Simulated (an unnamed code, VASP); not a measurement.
One calculation of HfS2, two programs

```
S Hf
1.0
     3.59533    0.00000    0.00000
    -1.79767    3.11365    0.00000
     0.00000    0.00000   22.48000
S Hf
2 1
Direct
  0.33333 0.66667 0.33409
  0.66667 0.33333 0.46444
  0.00000 0.00000 0.39912
```

Alike in both runs: task single point; functional PBE; dispersion D4; k mesh 12 × 12 × 1; occupations gaussian, width 0.04 eV; no spin polarisation.

```csv
,VASP,unnamed code
version,VASP 6.6.1,unnamed code
potentials or method,"VASP PAW PBE potentials, release 64 (S, Hf_pv), cutoff 400 eV","scalar-relativistic, plane waves, PAW"
valence electrons in the cell,22,38
```

The unnamed code gave:

| Quantity | Value |
| --- | --- |
| gap on the k mesh at the Fermi level (eV) | 1.13 |
| least direct gap on the mesh (eV) | 2.04 |
| rms of the force components (eV/Å) | 0.024 |

Problem. What did VASP give for the same quantities?

Solution. gap on the k mesh at the Fermi level (eV): 1.15; least direct gap on the mesh (eV): 2.07; rms of the force components (eV/Å): 0.043.

VASP's potentials hold 22 valence electrons a cell and the unnamed code's 38, so a difference there can come from the potentials and not from the codes.

Neither program's run includes spin-orbit coupling.

Run times:

- unnamed code: 12 s of wall time on 2 threads of an Intel Xeon Platinum 8259CL (Skylake/Cascade Lake), started by `dft run input.yaml --threads 2 --pin off --max-ram 5120MiB --backend cpu --events-out ev --progress --plain --runs-dir out`.

Each run was timed once on a host shared with other jobs, which can slow it. A time includes anything else that the run computed. The unnamed code was a development build. These times show the scale of the cost.
